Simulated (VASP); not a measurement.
# Ti36H (a cell with a defect) in VASP: single point with PBE

Aim: the single point of Ti36H (a cell with a defect) with PBE.

Program: VASP 6.6.1. These are calculated values, not measurements. Logs are shortened: lines on timing, memory, paths and dates and some standing lists are left out, and cuts for length are marked.

## Step 1: The cell of the first run

The cell holds a defect, 37 atoms: a = 8.818 Å, b = 8.818 Å, c = 9.297 Å, α = 90.00°, β = 90.00°, γ = 120.00°.

## Step 2: Single point, PBE

INCAR

```
SYSTEM = Ti36H
PREC     = Accurate       ! precision mode
ENCUT    = 520            ! plane-wave cutoff, eV
EDIFF    = 1E-6           ! SCF threshold, eV
ISMEAR   = 1              ! smearing method
SIGMA    = 0.1            ! smearing width, eV
LREAL    = Auto         
LASPH    = .True.         ! aspherical terms in the spheres
NELM     = 80             ! most SCF steps
ALGO     = Normal         ! electronic algorithm
ISIF     = 2              ! what is computed and relaxed
LWAVE    = .False.        ! write WAVECAR
LCHARG   = .False.        ! write CHGCAR
GGA      = PE             ! functional
NBANDS   = 240            ! bands
LUSENCCL = .False.
```

KPOINTS

```
Automatic mesh
0
Gamma
  2 2 2
  0 0 0
```

POSCAR

```
Ti36H
1.0
    8.8180724700      0.0000000900      0.0000000000
   -4.4090363100      7.6366747300      0.0000000000
    0.0000000000      0.0000000000      9.2970418600
Ti H
36 1
Direct
    0.1058571029      0.2192548524      0.1211204614
    0.2194155583      0.1054070009      0.3752005264
    0.1074495872      0.2196165281      0.6301635604
    0.2229879549      0.1099925045      0.8761987009
    0.1111736654      0.5568004584      0.1243168545
    0.2190047824      0.4464161564      0.3754408179
    0.1101161520      0.5552916865      0.6268958544
    0.2227710522      0.4454168994      0.8758348217
    0.1109294152      0.8865194904      0.1242941591
    0.2225939859      0.7775084300      0.3761366306
    0.1105526663      0.8876017677      0.6269075785
    0.2230464467      0.7777163739      0.8749632542
    0.4476044425      0.2204861434      0.1222076890
    0.5566581963      0.1088732962      0.3755058924
    0.4463619949      0.2187551544      0.6291681901
    0.5573848879      0.1101404708      0.8758300890
    0.4469744209      0.5586134163      0.1222321053
    0.5637191529      0.4479047583      0.3763386304
    0.4464794498      0.5597575006      0.6291168834
    0.5561078183      0.4442052424      0.8749479805
    0.4447103939      0.8884974416      0.1249498515
    0.5566214076      0.7798277602      0.3752581792
    0.4462081500      0.8889025917      0.6263338477
    0.5573396479      0.7792132257      0.8761125445
    0.7777066785      0.2205436253      0.1259637224
    0.8877369889      0.1100156743      0.3761832046
    0.7773525661      0.2216362474      0.6253614954
    0.8855492416      0.1089005293      0.8750225203
    0.7791296856      0.5560024592      0.1235960876
    0.8895945222      0.4455780874      0.3752778628
    0.7806747510      0.5564146805      0.6279484472
    0.8890968305      0.4424924512      0.8761379289
    0.7778945330      0.8893987462      0.1259567309
    0.8897102052      0.7765683533      0.3755339658
    0.7768596465      0.8879331869      0.6253591290
    0.8891825175      0.7791514148      0.8758500954
    0.3351020399      0.3339342135      0.3756857345
```

Potentials or basis: VASP PAW PBE potentials, release 64 (Ti_sv, H).

Launch:

```
cat potpaw_PBE.64/Ti_sv/POTCAR potpaw_PBE.64/H/POTCAR > POTCAR
mpirun -np 1 vasp_std > vasp.out
```

OUTCAR:

```text
SYSTEM = Ti36H
   PREC = Accurate
   ENCUT = 520
   EDIFF = 1E-6
   ISMEAR = 1
   LREAL = Auto
   LASPH = .True.
   NELM = 80
   ISIF = 2
   GGA = PE

 ion  position               nearest neighbor table
   1  0.106  0.219  0.121-  28 2.84   4 2.86   8 2.86  26 2.90  25 2.90  33 2.90
   2  0.219  0.105  0.375-  37 1.75   9 2.87  11 2.87  34 2.90  10 2.91
   3  0.107  0.220  0.630-  28 2.84   4 2.86   8 2.86  26 2.90  27 2.92  35 2.92
   4  0.223  0.110  0.876-  13 2.86   1 2.86  15 2.86   3 2.86   9 2.87  11 2.87
   5  0.111  0.557  0.124-  32 2.86  12 2.87   6 2.87   8 2.87  30 2.88  10 2.88   9 2.91
   6  0.219  0.446  0.375-  37 1.75   5 2.87   7 2.87  30 2.90  10 2.90
   7  0.110  0.555  0.627-  12 2.86  32 2.87   6 2.87   8 2.87  30 2.88  10 2.88  31 2.91
   8  0.223  0.445  0.876-  17 2.86  19 2.86   1 2.86   3 2.86   5 2.87   7 2.87
   9  0.111  0.887  0.124-  36 2.86  12 2.87   4 2.87   2 2.87  34 2.88  10 2.88   5 2.91  29 2.92

  10  0.223  0.778  0.376-  11 2.88   7 2.88   5 2.88   9 2.88  23 2.89  21 2.89   6 2.90   2 2.91
[... 34 lines left out ...]
  32  0.889  0.442  0.876-   5 2.86  29 2.86  31 2.86   7 2.87  25 2.88  27 2.88
  33  0.778  0.889  0.126-  22 2.87  24 2.87  26 2.87  28 2.87  36 2.88  34 2.89   1 2.90  17 2.92

  34  0.890  0.777  0.376-  11 2.88   9 2.88  29 2.89  35 2.89  33 2.89  18 2.89  31 2.89   2 2.90
                            30 2.92
  35  0.777  0.888  0.625-  28 2.87  22 2.87  26 2.87  24 2.87  36 2.88  34 2.89  19 2.90  23 2.92
                             3 2.92
  36  0.889  0.779  0.876-   9 2.86  31 2.86  29 2.87  11 2.87  33 2.88  35 2.88
  37  0.335  0.334  0.376-   2 1.75   6 1.75  18 1.75

  LATTYP: Found a hexagonal cell.
 ALAT       =     8.8180724700
 C/A-ratio  =     1.0543167899

  Lattice vectors:

 A1 = (   8.8180724700,   0.0000000900,   0.0000000000)
 A2 = (  -4.4090363100,   7.6366747300,   0.0000000000)
 A3 = (   0.0000000000,   0.0000000000,   9.2970418600)

Analysis of symmetry for initial positions (statically):
=====================================================================
 Subroutine PRICEL returns:
 Original cell was already a primitive cell.

 Routine SETGRP: Setting up the symmetry group for a
 hexagonal supercell.

 Subroutine GETGRP returns: Found  1 space group operations
 (whereof  1 operations were pure point group operations)
 out of a pool of 24 trial point group operations.

The static configuration has the point symmetry C_1 .

Analysis of symmetry for dynamics (positions and initial velocities):
=====================================================================
 Subroutine PRICEL returns:
 Original cell was already a primitive cell.

 Routine SETGRP: Setting up the symmetry group for a
 hexagonal supercell.

 Subroutine GETGRP returns: Found  1 space group operations
 (whereof  1 operations were pure point group operations)
 out of a pool of 24 trial point group operations.

The dynamic configuration has the point symmetry C_1 .

 Subroutine INISYM returns: Found  1 space group operations
 (whereof  1 operations are pure point group operations),
 and found     1 'primitive' translations

----------------------------------------------------------------------------------------

                                     Primitive cell

  volume of cell :     626.0698

  direct lattice vectors                    reciprocal lattice vectors
     8.818072470  0.000000090  0.000000000     0.113403467  0.065473524 -0.000000000
    -4.409036310  7.636674730  0.000000000    -0.000000001  0.130947046  0.000000000
     0.000000000  0.000000000  9.297041860     0.000000000 -0.000000000  0.107561095

  length of vectors
     8.818072470  8.818072472  9.297041860     0.130947046  0.130947046  0.107561095

  position of ions in fractional coordinates (direct lattice)
     0.105857103  0.219254852  0.121120461
     0.219415558  0.105407001  0.375200526
     0.107449587  0.219616528  0.630163560
     0.222987955  0.109992504  0.876198701
     0.111173665  0.556800458  0.124316855
     0.219004782  0.446416156  0.375440818
[... 29 lines left out ...]
     0.889182517  0.779151415  0.875850095
     0.335102040  0.333934214  0.375685735

  ion indices of the primitive-cell ions
   primitive index   ion index
                 1           1
                 2           2
                 3           3
                 4           4
                 5           5
                 6           6
[... 29 lines left out ...]
                36          36
                37          37

----------------------------------------------------------------------------------------

 KPOINTS: Automatic mesh

Automatic generation of k-mesh.
 Grid dimensions read from file:
 generate k-points for:    2    2    2

 Generating k-lattice:

  Cartesian coordinates                     Fractional coordinates (reciprocal lattice)
     0.056701734  0.032736762 -0.000000000     0.500000000  0.000000000  0.000000000
    -0.000000001  0.065473523  0.000000000     0.000000000  0.500000000  0.000000000
     0.000000000 -0.000000000  0.053780547     0.000000000  0.000000000  0.500000000

  Length of vectors
     0.065473523  0.065473523  0.053780547

  Shift w.r.t. Gamma in fractional coordinates (k-lattice)
     0.000000000  0.000000000  0.000000000

 Subroutine IBZKPT returns following result:
 ===========================================

 Found      8 irreducible k-points:

 Following reciprocal coordinates:
            Coordinates               Weight
  0.000000  0.000000  0.000000      1.000000
  0.500000  0.000000  0.000000      1.000000
  0.000000  0.500000  0.000000      1.000000
  0.500000  0.500000  0.000000      1.000000
  0.000000  0.000000  0.500000      1.000000
  0.500000  0.000000  0.500000      1.000000
  0.000000  0.500000  0.500000      1.000000
  0.500000  0.500000  0.500000      1.000000
   k-points           NKPTS =      8   k-points in BZ     NKDIM =      8   number of bands    NBANDS=    240
   number of dos      NEDOS =    301   number of ions     NIONS =     37
   total plane-waves  NPLWV = 343000
   dimension x,y,z NGX =    70 NGY =   70 NGZ =   70
   dimension x,y,z NGXF=   140 NGYF=  140 NGZF=  140
   ions per type =              36   1
   NGX,Y,Z   is equivalent  to a cutoff of  13.20, 13.20, 12.52 a.u.
   NGXF,Y,Z  is equivalent  to a cutoff of  26.39, 26.39, 25.03 a.u.
 SYSTEM =  Ti36H
   PREC   = accura    normal or accurate (medium, high low for compatibility)
   ISTART =      0    job   : 0-new  1-cont  2-samecut
   ICHARG =      2    charge: 1-file 2-atom 10-const
   ISPIN  =      1    spin polarized calculation?
   LNONCOLLINEAR =      F non collinear calculations
   LSORBIT =      F    spin-orbit coupling
   LASPH  =      T    aspherical Exc in radial PAW
   ENCUT  =  520.0 eV  38.22 Ry    6.18 a.u.  16.40 16.40 17.29*2*pi/ulx,y,z
   NELM   =     80;   NELMIN=  2; NELMDL= -5     # of ELM steps
   EDIFF  = 0.1E-05   stopping-criterion for ELM
   LREAL  =      T    real-space projection
   EDIFFG = 0.1E-04   stopping-criterion for IOM
   NSW    =      0    number of steps for IOM
   IBRION =     -1    ionic relax: 0-MD 1-quasi-New 2-CG
   NFREE  =      0    steps in history (QN), initial steepest desc. (CG)
   ISIF   =      2    stress and relaxation
   ISYM   =      2    0-nonsym 1-usesym 2-fastsym
   POTIM  = 0.5000    time-step for ionic-motion
   TEBEG  =    0.0;   TEEND  =   0.0 temperature during run
   PSTRESS=    0.0 pullay stress
   NELECT =     433.0000    total number of electrons
   NUPDOWN=      -1.0000    fix difference up-down
   EMIN   =  10.00;   EMAX   =-10.00  energy-range for DOS
   EFERMI =   0.00;   METHOD = LEGACY
   ISMEAR =     1;   SIGMA  =   0.10  broadening in eV -4-tet -1-fermi 0-gaus
   EFERMI_NEDOS =   21; number of points for ismear=-14 and -15
   IALGO  =     38    algorithm
   IMIX   =      4    mixing-type and parameters
     AMIX     =   0.40;   BMIX     =  1.00
     AMIX_MAG =   1.60;   BMIX_MAG =  1.00
  volume/ion in A,a.u.               =      16.92       114.19
  Fermi-wavevector in a.u.,A,eV,Ry     =   1.447760  2.735870 28.517931  2.096009
  Thomas-Fermi vector in A             =   2.565678
   LORBIT       =      0    0 simple, 1 ext, 2 COOP (PROOUT), +10 PAW based schemes
   GGA     = PE    functional components
   LHFCALC =     F    Hartree Fock is set to
   AEXX    =    0.0000 exact exchange contribution
   IVDW    =     0    specifies the selected vdW correction
   LEPSILON=     F    determine dielectric tensor
   LRPA    =     F    only Hartree local field effects (RPA)
 non-spin polarized calculation
 Methfessel and Paxton  Order N= 1 SIGMA  =   0.10
  energy-cutoff  :      520.00
  volume of cell :      626.07
 maximum number of plane-waves:     16954
 NGX is ok and might be reduce to    70

 number of electron     433.0000051 magnetization

 Free energy of the ion-electron system (eV)
  ---------------------------------------------------
  ext. energy  EPLUGINS =         0.00000000
  ---------------------------------------------------
  free energy    TOTEN  =      -285.01643645 eV

  energy without entropy =     -285.02298172  energy(sigma->0) =     -285.01861821

 E-fermi :   8.4092     XC(G=0): -11.5058

 val. band max:        8.3897205135   @ k =   0.0000   0.0000   0.5000
 cond. band min:       8.4256322594   @ k =   0.0000   0.0000   0.0000
 fundamental gap:      0.0359117459
 Fermi energy:         8.4091892163

 k-point     1 :       0.0000    0.0000    0.0000
  band No.  band energies     occupation
      1     -48.5086      2.00000
      2     -48.4488      2.00000
      3     -48.4356      2.00000
      4     -48.4352      2.00000
      5     -48.4347      2.00000
      6     -48.4278      2.00000
[... 1837 lines left out ...]
    227       8.7030     -0.00026
    228       8.7398     -0.00003
 [bands above 228 left out]

------------------------ aborting loop because EDIFF is reached ----------------------------------------

  FORCE on cell =-STRESS in cart. coord.  units (eV):
  Direction    XX          YY          ZZ          XY          YZ          ZX
  --------------------------------------------------------------------------------------
  -------------------------------------------------------------------------------------
  Total        0.2894510      0.1297870      5.0365755      0.1297018      0.0791872      0.0408628
  in kB        0.7407351      0.3321382     12.8891175      0.3319204      0.2026481      0.1045720
  external PRESSURE =       4.6539969 kB  Pullay stress =       0.0000000 kB

 VOLUME and BASIS-vectors are now :
 -----------------------------------------------------------------------------
  energy-cutoff  :      520.00
  volume of cell :      626.07
      direct lattice vectors                 reciprocal lattice vectors
     8.818072470  0.000000090  0.000000000     0.113403467  0.065473524 -0.000000000
    -4.409036310  7.636674730  0.000000000    -0.000000001  0.130947046  0.000000000
     0.000000000  0.000000000  9.297041860     0.000000000 -0.000000000  0.107561095

 POSITION                                       TOTAL-FORCE (eV/Angst)
 -----------------------------------------------------------------------------------
     -0.03325      1.67438      1.12606        -0.006327     -0.002769      0.000712
      1.47008      0.80496      3.48825        -0.002457     -0.038057     -0.003954
     -0.02080      1.67714      5.85866         0.005900     -0.006000      0.000703
      1.48136      0.83998      8.14606         0.007048      0.005911     -0.002179
     -1.47462      4.25210      1.15578         0.005569      0.001758     -0.004699
     -0.03707      3.40914      3.49049        -0.020363      0.013549     -0.003629
[... 29 lines left out ...]
      4.40557      5.95013      8.14282        -0.006066     -0.012079      0.008032
      1.48263      2.55015      3.49277         0.001950      0.004777      0.000760
 -----------------------------------------------------------------------------------
    total drift:                               -0.068763     -0.058713     -0.023216

  FREE ENERGIE OF THE ION-ELECTRON SYSTEM (eV)
  ---------------------------------------------------
  free  energy   TOTEN  =      -285.0164364550 eV

  energy  without entropy=     -285.0229817240  energy(sigma->0) =     -285.01861821
```

Wall time 5.8 min (1 × NVIDIA H100 80GB with 1 thread of AMD EPYC 7R13 (Zen 3), shared host); peak memory 2 GiB.

Results:

* Free energy: -285.0164 eV
* Pressure: 0.5 GPa
* Largest force: 0.038 eV/Å
* Band gap on the k mesh: zero (an odd number of electrons rules out a gap without spin polarisation)

Forces on the atoms (eV/Å):
```
Ti  -0.006 -0.003  0.001
Ti  -0.002 -0.038 -0.004
Ti   0.006 -0.006  0.001
Ti   0.007  0.006 -0.002
Ti   0.006  0.002 -0.005
Ti  -0.020  0.014 -0.004
Ti   0.001  0.002  0.004
Ti   0.001 -0.011  0.004
Ti   0.005 -0.006  0.004
Ti  -0.004  0.001 -0.001
Ti   0.009 -0.002  0.000
Ti  -0.007  0.007  0.000
Ti   0.000 -0.005  0.007
Ti  -0.004  0.005 -0.007
Ti   0.003 -0.005 -0.001
Ti   0.001  0.005 -0.007
Ti   0.002  0.005  0.007
Ti   0.006  0.001 -0.001
Ti   0.005  0.013  0.000
Ti   0.000 -0.005  0.004
Ti  -0.003  0.010  0.000
Ti   0.002  0.010 -0.002
Ti   0.006  0.005 -0.003
Ti   0.001  0.009 -0.010
Ti  -0.003 -0.014  0.007
Ti  -0.007  0.007  0.001
Ti  -0.003 -0.006  0.000
Ti  -0.004  0.005  0.000
Ti   0.006  0.002  0.010
Ti  -0.001 -0.003 -0.001
Ti   0.013  0.002 -0.005
Ti  -0.006  0.000 -0.006
Ti   0.003  0.005  0.010
Ti   0.004 -0.003 -0.004
Ti  -0.009  0.001 -0.002
Ti  -0.006 -0.012  0.008
H    0.002  0.005  0.001
```

Stress tensor (GPa, compression positive):
```
0.07 0.03 0.01
0.03 0.03 0.02
0.01 0.02 1.29
```

Levels at points of the mesh, in eV from the Fermi level:
```csv
k point,band 213,band 214,band 215,band 216,band 217,band 218,band 219,band 220,band 221,band 222
"(0.00, 0.00, 0.00)",-0.29,-0.29,-0.28,-0.28,-0.11,0.02,0.04,0.15,0.16,0.17
"(0.50, 0.00, 0.00)",-0.34,-0.31,-0.27,-0.12,-0.04,0.05,0.05,0.06,0.07,0.08
"(0.00, 0.50, 0.00)",-0.34,-0.31,-0.28,-0.12,-0.03,0.04,0.05,0.05,0.07,0.07
"(0.50, 0.50, 0.00)",-0.34,-0.31,-0.28,-0.12,-0.03,0.04,0.05,0.05,0.07,0.08
"(0.00, 0.00, 0.50)",-0.19,-0.07,-0.06,-0.06,-0.05,-0.03,-0.03,-0.03,-0.02,0.03
"(0.50, 0.00, 0.50)",-0.25,-0.03,-0.03,0.04,0.08,0.11,0.12,0.12,0.13,0.14
"(0.00, 0.50, 0.50)",-0.26,-0.03,-0.03,0.04,0.08,0.12,0.13,0.13,0.13,0.14
"(0.50, 0.50, 0.50)",-0.26,-0.03,-0.03,0.04,0.08,0.12,0.12,0.13,0.13,0.14
```

Caveat: the k points lie up to 0.41 Å⁻¹ apart, too coarse for converged energies and pressures of a metal.

The gap in the log of VASP goes by the Fermi energy; the results here count the filled bands.